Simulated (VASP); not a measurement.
# Mo16P in VASP: a series of runs

The runs below take Mo16P through single point, with PBE.

All numbers are computed with VASP 6.6.1; they aren't measurements. Logs are shortened: lines on timing, memory, paths and dates and some standing lists are left out, and cuts for length are marked.

**1. The cell of the first run**

The cell holds a slab with vacuum, 17 atoms: a = 6.300 Å, b = 6.300 Å, c = 15.725 Å, α = 90.00°, β = 90.00°, γ = 90.00°.

**2. Single point, PBE**

Contents of INCAR:

```
PREC = Accurate
ENCUT = 520
EDIFF = 1E-6
ISMEAR = 0
SIGMA = 0.15
LREAL = Auto
LASPH = T
NELM = 80
ALGO = Normal
ISIF = 2
LWAVE = F
LCHARG = F
GGA = PE
NBANDS = 128
```

Contents of KPOINTS:

```
Automatic mesh
0
Gamma
  3 3 1
```

Contents of POSCAR:

```
Mo16P
1.0
    6.3000000000      0.0000000000      0.0000000000
    0.0000000000      6.3000000000      0.0000000000
    0.0000000000      0.0000000000     15.7250000000
Mo P
16 1
Direct
    0.2500000000      0.2500000000      0.0635930048
    0.7500000000      0.2500000000      0.0635930048
    0.2500000000      0.7500000000      0.0635930048
    0.7500000000      0.7500000000      0.0635930048
   -0.0003760317     -0.0032965079      0.1508635930
    0.4983865079     -0.0030969841      0.1508634022
    0.0001422222      0.4971917460      0.1500574881
    0.4981117460      0.4972952381      0.1500462321
    0.2488353968      0.2402882540      0.2604524642
    0.7488103175      0.2410384127      0.2589827027
    0.2488233333      0.7320201587      0.2587388235
    0.7488358730      0.7373993651      0.2588623211
    0.0029426984     -0.0210279365      0.3485388235
    0.4928044444     -0.0204101587      0.3484589507
   -0.0091117460      0.4819771429      0.3481575199
    0.5064439683      0.4816444444      0.3481853736
    0.7480019048      1.1727061905      0.4324277266
```

Potentials or basis: VASP PAW PBE potentials, release 64 (Mo_sv, P).

Run with:

```console
$ cat potpaw_PBE.64/Mo_sv/POTCAR potpaw_PBE.64/P/POTCAR > POTCAR
$ mpirun -np 1 vasp_std > vasp.out
```

OUTCAR:

```text
PREC = Accurate
   ENCUT = 520
   EDIFF = 1E-6
   ISMEAR = 0
   LREAL = Auto
   LASPH = T
   NELM = 80
   ISIF = 2
   GGA = PE

 ion  position               nearest neighbor table
   1  0.250  0.250  0.064-   8 2.59   7 2.60   6 2.62   5 2.63   9 3.10   3 3.15   2 3.15   3 3.15
                             2 3.15
   2  0.750  0.250  0.064-   7 2.60   8 2.61   5 2.63   6 2.63  10 3.07   4 3.15   1 3.15   4 3.15
                             1 3.15
   3  0.250  0.750  0.064-   6 2.60   5 2.61   8 2.61   7 2.62  11 3.07   4 3.15   1 3.15   1 3.15
                             4 3.15
   4  0.750  0.750  0.064-   5 2.60   6 2.61   7 2.62   8 2.63  12 3.07   3 3.15   2 3.15   2 3.15
                             3 3.15
   5  1.000  0.997  0.151-   4 2.60   3 2.61   2 2.63   1 2.63  10 2.79   9 2.79  12 2.84  11 2.85
                            13 3.11   6 3.14   7 3.15   7 3.15   6 3.16
   6  0.498  0.997  0.151-   3 2.60   4 2.61   1 2.62   2 2.63  10 2.78   9 2.79  12 2.84  11 2.85
                            14 3.11   5 3.14   8 3.15   8 3.15   5 3.16
   7  0.000  0.497  0.150-   1 2.60   2 2.60   3 2.62   4 2.62  11 2.75  12 2.78  10 2.84   9 2.84
                            15 3.12   8 3.14   5 3.15   5 3.15   8 3.16
   8  0.498  0.497  0.150-   1 2.59   2 2.61   3 2.61   4 2.63  11 2.75  12 2.78  10 2.83   9 2.85
                            16 3.12   7 3.14   6 3.15   6 3.15   7 3.16
   9  0.249  0.240  0.260-  16 2.62  15 2.62  14 2.64  13 2.65   5 2.79   6 2.79   7 2.84   8 2.85
                             1 3.10  11 3.10  10 3.15  10 3.15  11 3.20
  10  0.749  0.241  0.259-  15 2.57  16 2.57  13 2.70  14 2.70  17 2.76   6 2.78   5 2.79   8 2.83
                             7 2.84   2 3.07  12 3.13   9 3.15   9 3.15  12 3.17
  11  0.249  0.732  0.259-  14 2.60  13 2.61  15 2.66  16 2.66   7 2.75   8 2.75   5 2.85   6 2.85
                             3 3.07   9 3.10  12 3.15  12 3.15   9 3.20
  12  0.749  0.737  0.259-  13 2.62  15 2.62  16 2.63  14 2.63   8 2.78   7 2.78   6 2.84   5 2.84
                             4 3.07  10 3.13  11 3.15  11 3.15  10 3.17
  13  0.003  0.979  0.349-  17 2.41  11 2.61  12 2.62   9 2.65  10 2.70  14 3.09   5 3.11  15 3.13
                            15 3.17  14 3.21
  14  0.493  0.980  0.348-  17 2.41  11 2.60  12 2.63   9 2.64  10 2.70  13 3.09   6 3.11  16 3.14
                            16 3.16  13 3.21
  15  0.991  0.482  0.348-  10 2.57   9 2.62  12 2.62  11 2.66  17 2.81  16 3.05   7 3.12  13 3.13
                            13 3.17  16 3.25
  16  0.506  0.482  0.348-  10 2.57   9 2.62  12 2.63  11 2.66  17 2.80  15 3.05   8 3.12  14 3.14
                            14 3.16  15 3.25
  17  0.748  0.173  0.432-  14 2.41  13 2.41  10 2.76  16 2.80  15 2.81

  LATTYP: Found a simple tetragonal cell.
 ALAT       =     6.3000000000
 C/A-ratio  =     2.4960317460

  Lattice vectors:

 A1 = (   6.3000000000,   0.0000000000,   0.0000000000)
 A2 = (   0.0000000000,   6.3000000000,   0.0000000000)
 A3 = (   0.0000000000,   0.0000000000,  15.7250000000)

Analysis of symmetry for initial positions (statically):
=====================================================================
 Subroutine PRICEL returns:
 Original cell was already a primitive cell.

 Routine SETGRP: Setting up the symmetry group for a
 simple tetragonal supercell.

 Subroutine GETGRP returns: Found  1 space group operations
 (whereof  1 operations were pure point group operations)
 out of a pool of 16 trial point group operations.

The static configuration has the point symmetry C_1 .

Analysis of symmetry for dynamics (positions and initial velocities):
=====================================================================
 Subroutine PRICEL returns:
 Original cell was already a primitive cell.

 Routine SETGRP: Setting up the symmetry group for a
 simple tetragonal supercell.

 Subroutine GETGRP returns: Found  1 space group operations
 (whereof  1 operations were pure point group operations)
 out of a pool of 16 trial point group operations.

The dynamic configuration has the point symmetry C_1 .

 Subroutine INISYM returns: Found  1 space group operations
 (whereof  1 operations are pure point group operations),
 and found     1 'primitive' translations

----------------------------------------------------------------------------------------

                                     Primitive cell

  volume of cell :     624.1252

  direct lattice vectors                    reciprocal lattice vectors
     6.300000000  0.000000000  0.000000000     0.158730159  0.000000000  0.000000000
     0.000000000  6.300000000  0.000000000     0.000000000  0.158730159  0.000000000
[... 41 lines left out ...]
                16          16
                17          17

----------------------------------------------------------------------------------------

 KPOINTS: Automatic mesh

Automatic generation of k-mesh.
 Grid dimensions read from file:
 generate k-points for:    3    3    1

 Generating k-lattice:

  Cartesian coordinates                     Fractional coordinates (reciprocal lattice)
     0.052910053  0.000000000  0.000000000     0.333333333  0.000000000  0.000000000
     0.000000000  0.052910053  0.000000000     0.000000000  0.333333333  0.000000000
     0.000000000  0.000000000  0.063593005     0.000000000  0.000000000  1.000000000

  Length of vectors
     0.052910053  0.052910053  0.063593005

  Shift w.r.t. Gamma in fractional coordinates (k-lattice)
     0.000000000  0.000000000  0.000000000

 Subroutine IBZKPT returns following result:
 ===========================================

 Found      5 irreducible k-points:

 Following reciprocal coordinates:
            Coordinates               Weight
  0.000000  0.000000  0.000000      1.000000
  0.333333  0.000000  0.000000      2.000000
  0.000000  0.333333  0.000000      2.000000
  0.333333  0.333333  0.000000      2.000000
 -0.333333  0.333333  0.000000      2.000000
   k-points           NKPTS =      5   k-points in BZ     NKDIM =      5   number of bands    NBANDS=    128
   number of dos      NEDOS =    301   number of ions     NIONS =     17
   total plane-waves  NPLWV = 276480
   dimension x,y,z NGX =    48 NGY =   48 NGZ =  120
   dimension x,y,z NGXF=    96 NGYF=   96 NGZF=  240
   ions per type =              16   1
   NGX,Y,Z   is equivalent  to a cutoff of  12.67, 12.67, 12.69 a.u.
   NGXF,Y,Z  is equivalent  to a cutoff of  25.33, 25.33, 25.37 a.u.
 SYSTEM =  unknown system
   PREC   = accura    normal or accurate (medium, high low for compatibility)
   ISTART =      0    job   : 0-new  1-cont  2-samecut
   ICHARG =      2    charge: 1-file 2-atom 10-const
   ISPIN  =      1    spin polarized calculation?
   LNONCOLLINEAR =      F non collinear calculations
   LSORBIT =      F    spin-orbit coupling
   LASPH  =      T    aspherical Exc in radial PAW
   ENCUT  =  520.0 eV  38.22 Ry    6.18 a.u.  11.71 11.71 29.24*2*pi/ulx,y,z
   NELM   =     80;   NELMIN=  2; NELMDL= -5     # of ELM steps
   EDIFF  = 0.1E-05   stopping-criterion for ELM
   LREAL  =      T    real-space projection
   EDIFFG = 0.1E-04   stopping-criterion for IOM
   NSW    =      0    number of steps for IOM
[... 5 lines left out ...]
   TEBEG  =    0.0;   TEEND  =   0.0 temperature during run
   PSTRESS=    0.0 pullay stress
   NELECT =     229.0000    total number of electrons
   NUPDOWN=      -1.0000    fix difference up-down
   EMIN   =  10.00;   EMAX   =-10.00  energy-range for DOS
   EFERMI =   0.00;   METHOD = LEGACY
   ISMEAR =     0;   SIGMA  =   0.15  broadening in eV -4-tet -1-fermi 0-gaus
   EFERMI_NEDOS =   21; number of points for ismear=-14 and -15
   IALGO  =     38    algorithm
   IMIX   =      4    mixing-type and parameters
     AMIX     =   0.40;   BMIX     =  1.00
     AMIX_MAG =   1.60;   BMIX_MAG =  1.00
  volume/ion in A,a.u.               =      36.71       247.75
  Fermi-wavevector in a.u.,A,eV,Ry     =   1.172005  2.214768 18.688899  1.373595
  Thomas-Fermi vector in A             =   2.308440
   LORBIT       =      0    0 simple, 1 ext, 2 COOP (PROOUT), +10 PAW based schemes
   GGA     = PE    functional components
   LHFCALC =     F    Hartree Fock is set to
   AEXX    =    0.0000 exact exchange contribution
   IVDW    =     0    specifies the selected vdW correction
   LEPSILON=     F    determine dielectric tensor
   LRPA    =     F    only Hartree local field effects (RPA)
 non-spin polarized calculation
 Gauss-broadening in eV      SIGMA  =   0.15
  energy-cutoff  :      520.00
  volume of cell :      624.13
 maximum number of plane-waves:     16863
   NGX = 23   NGY = 23   NGZ = 59

 number of electron     229.0000008 magnetization

 Free energy of the ion-electron system (eV)
  ---------------------------------------------------
  ext. energy  EPLUGINS =         0.00000000
  ---------------------------------------------------
  free energy    TOTEN  =      -167.52069007 eV

  energy without entropy =     -167.37628510  energy(sigma->0) =     -167.44848758

 E-fermi :   2.8926     XC(G=0):  -6.9239

 val. band max:        2.8886765916   @ k =   0.0000   0.0000   0.0000
 cond. band min:       2.9562698238   @ k =   0.0000   0.3333   0.0000
 fundamental gap:      0.0675932322
 Fermi energy:         2.8925739583

 k-point     1 :       0.0000    0.0000    0.0000
  band No.  band energies     occupation
      1     -58.0748      2.00000
      2     -57.9586      2.00000
      3     -57.9036      2.00000
      4     -57.8896      2.00000
      5     -57.8887      2.00000
      6     -57.8745      2.00000
[... 634 lines left out ...]
    125       4.1707      0.00000
    126       4.2278      0.00000
 [bands above 126 left out]

------------------------ aborting loop because EDIFF is reached ----------------------------------------

  FORCE on cell =-STRESS in cart. coord.  units (eV):
  Direction    XX          YY          ZZ          XY          YZ          ZX
  --------------------------------------------------------------------------------------
  -------------------------------------------------------------------------------------
  Total       -7.2061476     -8.3400508     -3.4478027      0.0258681      4.6665702      0.1774682
  in kB      -18.4987329    -21.4095494     -8.8507736      0.0664055     11.9794432      0.4555745
  external PRESSURE =     -16.2530186 kB  Pullay stress =       0.0000000 kB

 VOLUME and BASIS-vectors are now :
 -----------------------------------------------------------------------------
  energy-cutoff  :      520.00
  volume of cell :      624.13
      direct lattice vectors                 reciprocal lattice vectors
     6.300000000  0.000000000  0.000000000     0.158730159  0.000000000  0.000000000
     0.000000000  6.300000000  0.000000000     0.000000000  0.158730159  0.000000000
     0.000000000  0.000000000 15.725000000     0.000000000  0.000000000  0.063593005

 POSITION                                       TOTAL-FORCE (eV/Angst)
 -----------------------------------------------------------------------------------
      1.57500      1.57500      1.00000        -0.010161     -0.065267      0.158166
      4.72500      1.57500      1.00000        -0.012796     -0.167478      0.174956
      1.57500      4.72500      1.00000        -0.015567     -0.047818     -0.166002
      4.72500      4.72500      1.00000        -0.013591     -0.037540      0.134620
      6.29763      6.27923      2.37233         0.014105     -0.055392      0.038214
      3.13983      6.28049      2.37233         0.000383     -0.058832      0.040856
[... 9 lines left out ...]
      3.19060      3.03436      5.47521         0.091574     -0.233872      0.229197
      4.71241      1.08805      6.79993         0.011226      1.624893     -0.952202
 -----------------------------------------------------------------------------------
    total drift:                                0.000037     -0.000218      0.004822

  FREE ENERGIE OF THE ION-ELECTRON SYSTEM (eV)
  ---------------------------------------------------
  free  energy   TOTEN  =      -167.5206900680 eV

  energy  without entropy=     -167.3762850971  energy(sigma->0) =     -167.44848758
```

It took 12 min on 1 thread of Intel Xeon 6975P-C (Granite Rapids), shared host; peak memory 0.7 GiB.

Results:

```
Free energy            : -167.5207 eV
Largest force          : 1.883 eV/Å
Band gap on the k mesh : zero (an odd number of electrons rules out a gap without spin polarisation)
```

Forces in eV/Å, atoms in the order of the input:
```
Mo  -0.010 -0.065  0.158
Mo  -0.013 -0.167  0.175
Mo  -0.016 -0.048 -0.166
Mo  -0.014 -0.038  0.135
Mo   0.014 -0.055  0.038
Mo   0.000 -0.059  0.041
Mo   0.020 -0.031  0.085
Mo  -0.003 -0.031  0.089
Mo  -0.006 -0.125 -0.020
Mo  -0.002 -0.119 -0.028
Mo  -0.002 -0.047 -0.035
Mo  -0.008 -0.090  0.040
Mo   0.128 -0.131 -0.011
Mo  -0.097 -0.145 -0.009
Mo  -0.095 -0.239  0.230
Mo   0.092 -0.234  0.229
P    0.011  1.625 -0.952
```

Levels at points of the mesh, in eV from the Fermi level:
```tsv
k point	band 110	band 111	band 112	band 113	band 114	band 115	band 116	band 117
(0.00, 0.00, 0.00)	-0.27	-0.17	-0.08	0.00	0.07	0.11	0.62	0.89
```

Caveat: there is no dipole correction, which matters where the two faces differ.

(Part 1 of 2 ends here.)

The gap in the log of VASP goes by the Fermi energy; the results here count the filled bands.